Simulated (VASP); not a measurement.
# CaC (Fm-3m) in VASP: a series of runs

CaC is run at these levels: PBE; tasks: relaxation of cell and atoms, single point.

Everything below comes from runs of VASP 6.6.1. Logs are shortened: lines on timing, memory, paths and dates and some standing lists are left out, and cuts for length are marked.

## Step 1: The cell of the first run

It takes space group Fm-3m (No. 225, cubic). Conventional cell: a = 5.085 Å, b = 5.085 Å, c = 5.085 Å, α = 90.00°, β = 90.00°, γ = 90.00°. Within 3.4 Å of Ca (site symmetry m-3m) lie 6 C at 2.54 Å. Within 3.4 Å of C (site symmetry m-3m) lie 6 Ca at 2.54 Å.

## Step 2: Relaxation of cell and atoms, PBE, target pressure 20 GPa, at which the enthalpy is minimised

The input, INCAR:

```
SYSTEM = CaC
PREC     = Accurate       ! precision mode
ENCUT    = 600            ! plane-wave cutoff, eV
EDIFF    = 1E-7           ! SCF threshold, eV
ISMEAR   = -1             ! smearing method
SIGMA    = 0.01           ! smearing width, eV
LREAL    = .FALSE.        ! projectors in reciprocal space
LASPH    = .TRUE.         ! aspherical terms in the spheres
NELM     = 120            ! most SCF steps
ALGO     = Normal         ! electronic algorithm
ISIF     = 3              ! what is computed and relaxed
LWAVE    = .FALSE.        ! write WAVECAR
LCHARG   = .FALSE.        ! write CHGCAR
GGA      = PE             ! functional
IBRION   = 2              ! ionic algorithm
NSW      = 80             ! ionic steps
EDIFFG   = -0.01          ! ionic threshold
PSTRESS  = 200.0        
GGA_COMPAT= .FALSE.      
NELMIN   = 4
```

The input, KPOINTS:

```
regular mesh
0
G
  10 10 10
  0 0 0
```

The input, POSCAR:

```
CaC
1.0
    0.0000000000      2.5426560000      2.5426560000
    2.5426560000      0.0000000000      2.5426560000
    2.5426560000      2.5426560000      0.0000000000
Ca C
1 1
Direct
    0.0000000000      0.0000000000      0.0000000000
    0.5000000000      0.5000000000      0.5000000000
```

Potentials or basis: VASP PAW PBE potentials, release 64 (Ca_sv, C).

On the command line:

```sh
$ cat potpaw_PBE.64/Ca_sv/POTCAR potpaw_PBE.64/C/POTCAR > POTCAR
$ mpirun -np 1 vasp_std > vasp.out
```

OUTCAR:

```text
SYSTEM = CaC
   PREC = Accurate
   ENCUT = 600
   EDIFF = 1E-7
   ISMEAR = -1
   LREAL = .FALSE.
   LASPH = .TRUE.
   NELM = 120
   ISIF = 3
   GGA = PE
   IBRION = 2
   NSW = 80
   EDIFFG = -0.01
   PSTRESS = 200.0
   NELMIN = 4

 ion  position               nearest neighbor table
   1  0.000  0.000  0.000-   2 2.54   2 2.54   2 2.54   2 2.54   2 2.54   2 2.54
   2  0.500  0.500  0.500-   1 2.54   1 2.54   1 2.54   1 2.54   1 2.54   1 2.54

  LATTYP: Found a face centered cubic cell.
 ALAT       =     5.0853120000

  Lattice vectors:

 A1 = (   0.0000000000,   2.5426560000,   2.5426560000)
 A2 = (   2.5426560000,   0.0000000000,   2.5426560000)
 A3 = (   2.5426560000,   2.5426560000,   0.0000000000)

Analysis of symmetry for initial positions (statically):
=====================================================================
 Subroutine PRICEL returns:
 Original cell was already a primitive cell.

 Routine SETGRP: Setting up the symmetry group for a
 face centered cubic supercell.

 Subroutine GETGRP returns: Found 48 space group operations
 (whereof 48 operations were pure point group operations)
 out of a pool of 48 trial point group operations.

The static configuration has the point symmetry O_h .

Analysis of symmetry for dynamics (positions and initial velocities):
=====================================================================
 Subroutine PRICEL returns:
 Original cell was already a primitive cell.

 Routine SETGRP: Setting up the symmetry group for a
 face centered cubic supercell.

 Subroutine GETGRP returns: Found 48 space group operations
 (whereof 48 operations were pure point group operations)
 out of a pool of 48 trial point group operations.

The dynamic configuration has the point symmetry O_h .

 Subroutine INISYM returns: Found 48 space group operations
 (whereof 48 operations are pure point group operations),
 and found     1 'primitive' translations

----------------------------------------------------------------------------------------

                                     Primitive cell

  volume of cell :      32.8770

  direct lattice vectors                    reciprocal lattice vectors
     0.000000000  2.542656000  2.542656000    -0.196644768  0.196644768  0.196644768
     2.542656000  0.000000000  2.542656000     0.196644768 -0.196644768  0.196644768
     2.542656000  2.542656000  0.000000000     0.196644768  0.196644768 -0.196644768

[... 99 lines left out ...]
   EFERMI_NEDOS =   21; number of points for ismear=-14 and -15
   IALGO  =     38    algorithm
   IMIX   =      4    mixing-type and parameters
     AMIX     =   0.40;   BMIX     =  1.00
     AMIX_MAG =   1.60;   BMIX_MAG =  1.00
  volume/ion in A,a.u.               =      16.44       110.93
  Fermi-wavevector in a.u.,A,eV,Ry     =   1.231648  2.327477 20.639447  1.516957
  Thomas-Fermi vector in A             =   2.366449
   LORBIT       =      0    0 simple, 1 ext, 2 COOP (PROOUT), +10 PAW based schemes
   GGA     = PE    functional components
   LHFCALC =     F    Hartree Fock is set to
   AEXX    =    0.0000 exact exchange contribution
   IVDW    =     0    specifies the selected vdW correction
   LEPSILON=     F    determine dielectric tensor
   LRPA    =     F    only Hartree local field effects (RPA)
 conjugate gradient relaxation of ions
 non-spin polarized calculation
  energy-cutoff  :      600.00
  volume of cell :       32.88
 maximum number of plane-waves:      1113
 NGX is ok and might be reduce to    30

--------------------------------------- Ionic step        1  -------------------------------------------

 number of electron      14.0000000 magnetization

 Free energy of the ion-electron system (eV)
  ---------------------------------------------------
  ext. energy  EPLUGINS =         0.00000000
  ---------------------------------------------------
  free energy    TOTEN  =        -8.58665930 eV

  energy without entropy =       -8.58567870  energy(sigma->0) =       -8.58616900

------------------------ aborting loop because EDIFF is reached ----------------------------------------

  FORCE on cell =-STRESS in cart. coord.  units (eV):
  Direction    XX          YY          ZZ          XY          YZ          ZX
  --------------------------------------------------------------------------------------
  -------------------------------------------------------------------------------------
  Total        1.3078985      1.3078985      1.3078985      0.0000000     -0.0000000     -0.0000000
  in kB       63.7370254     63.7370254     63.7370254      0.0000000     -0.0000000     -0.0000000
  external PRESSURE =    -136.2629746 kB  Pullay stress =     200.0000000 kB
[... 177 lines left out ...]
--------------------------------------- Ionic step        6  -------------------------------------------

 number of electron      13.9999999 magnetization

 Free energy of the ion-electron system (eV)
  ---------------------------------------------------
  ext. energy  EPLUGINS =         0.00000000
  ---------------------------------------------------
  free energy    TOTEN  =        -8.29259993 eV

  energy without entropy =       -8.29134310  energy(sigma->0) =       -8.29197151

 E-fermi :   3.3926     XC(G=0): -10.6034

 val. band max:        3.3924357316   @ k =  -0.2000   0.2000   0.0000
 cond. band min:       3.4395699163   @ k =   0.5000   0.2000   0.0000
 fundamental gap:      0.0471341846
 Fermi energy:         3.3925936673

 k-point     1 :       0.0000    0.0000    0.0000
  band No.  band energies     occupation
      1     -34.6113      2.00000
      2     -15.4742      2.00000
      3     -15.4742      2.00000
      4     -15.4742      2.00000
      5      -6.2112      2.00000
      6       5.1628      0.00000
      7       5.1628      0.00000
      8       5.1628      0.00000
      9       8.5673      0.00000
     10       8.5673      0.00000
     11       8.5673      0.00000
[... 309 lines left out ...]
 k-point    24 :       0.4000    0.3000    0.0000
  band No.  band energies     occupation
      1     -34.5162      2.00000
      2     -15.9843      2.00000
      3     -15.6651      2.00000
      4     -15.6430      2.00000
      5      -4.9045      2.00000
      6       2.1029      2.00000
      7       3.9266      0.00000
      8       4.1896      0.00000
      9       6.7197      0.00000
     10      11.2610      0.00000
     11      11.8417      0.00000

 [... further k-points ...]

------------------------ aborting loop because EDIFF is reached ----------------------------------------

  FORCE on cell =-STRESS in cart. coord.  units (eV):
  Direction    XX          YY          ZZ          XY          YZ          ZX
  --------------------------------------------------------------------------------------
  -------------------------------------------------------------------------------------
  Total        3.6363869      3.6363869      3.6363869     -0.0000000      0.0000000      0.0000000
  in kB      200.0318330    200.0318330    200.0318330     -0.0000000      0.0000000      0.0000000
  external PRESSURE =       0.0318330 kB  Pullay stress =     200.0000000 kB
[... 21 lines left out ...]
  energy  without entropy=       -8.2913431027  energy(sigma->0) =       -8.29197151

  enthalpy is  TOTEN    =        -4.6567916716 eV   P V=        3.6358082545

 reached required accuracy - stopping structural energy minimisation
```

OSZICAR:

```text
N       E                     dE             d eps       ncg     rms          rms(c)
DAV:   1     0.101732106520E+03    0.10173E+03   -0.80673E+03  1034   0.139E+03
DAV:   2    -0.457636033038E+01   -0.10631E+03   -0.10436E+03  1116   0.308E+02
DAV:   3    -0.867640974824E+01   -0.41000E+01   -0.39452E+01  1391   0.567E+01
[... 64 lines left out ...]
DAV:   4    -0.829259737842E+01   -0.59994E-06   -0.31980E-06  1148   0.262E-02    0.396E-03
DAV:   5    -0.829259902986E+01   -0.16514E-05   -0.50458E-07  1483   0.718E-03    0.153E-03
DAV:   6    -0.829259951352E+01   -0.48365E-06   -0.14982E-07   997   0.215E-03    0.109E-03
DAV:   7    -0.829259992375E+01   -0.41024E-06   -0.11370E-07   697   0.289E-03    0.147E-04
DAV:   8    -0.829259992603E+01   -0.22792E-08   -0.20149E-08   535   0.124E-03
   6 F= -.46567917E+01 E0= -.46561633E+01  d E =-.242337E-04
```

It took 3.6 min on 1 thread of Intel Xeon 8481C, shared host; peak memory 0.19 GiB.

What came out:

| Quantity | Value |
| --- | --- |
| Free energy | -8.2926 eV |
| Relaxed volume | 14.56 Å³/atom |
| Relaxed cell | a = 3.454 Å, b = 3.454 Å, c = 3.454 Å, α = 60.00°, β = 60.00°, γ = 60.00° |
| Space group after relaxing (to 0.1 Å) | Fm-3m (No. 225) |
| Energy change on relaxing (the run minimises the enthalpy) | +147.0 meV/atom |
| Ionic steps | 6 |
| Pressure after relaxing | 20.0 GPa |
| Band gap on the k mesh | zero (bands 7 and 8 overlap by 2.13 eV) |

Step by step:
```tsv
step	energy change (eV)	largest force (eV/Å)	pressure (GPa)	volume (Å³)
1	0.0000	0.0000	6.37	32.88
2	0.7031	0.0000	34.10	26.66
3	0.2902	0.0000	19.86	29.16
4	0.2991	0.0000	20.19	29.09
5	0.2906	0.0000	19.87	29.15
6	0.2941	0.0000	20.00	29.13
```

Final structure:
```cif
data_structure
_symmetry_space_group_name_H-M 'P 1'
_symmetry_Int_Tables_number 1
_cell_length_a 3.4535
_cell_length_b 3.4535
_cell_length_c 3.4535
_cell_angle_alpha 60.000
_cell_angle_beta 60.000
_cell_angle_gamma 60.000
_cell_volume 29.13
loop_
_atom_site_label
_atom_site_type_symbol
_atom_site_fract_x
_atom_site_fract_y
_atom_site_fract_z
_atom_site_occupancy
Ca1 Ca 0.00000 0.00000 0.00000 1
C1 C 0.50000 0.50000 0.50000 1
```

Levels at points of the mesh, in eV from the Fermi level:
```
           k point  band 3  band 4  band 5  band 6  band 7  band 8  band 9  band 10  band 11
(0.00, 0.00, 0.00)  -18.87  -18.87   -9.60    1.77    1.77    1.77    5.17     5.17     5.17
(0.50, 0.00, 0.00)  -18.92  -18.92   -7.40   -2.71   -0.36   -0.36    7.70     7.88     7.88
(0.50, 0.50, 0.00)  -19.09  -19.09   -8.42   -0.88    0.95    0.95    2.43     7.87     8.83
```

Caveat: the cell is relaxed towards a set pressure, so the run minimises the enthalpy, not the energy.

(Part 1 of 2 ends here.)

The gap in the log of VASP goes by the Fermi energy; the results here count the filled bands.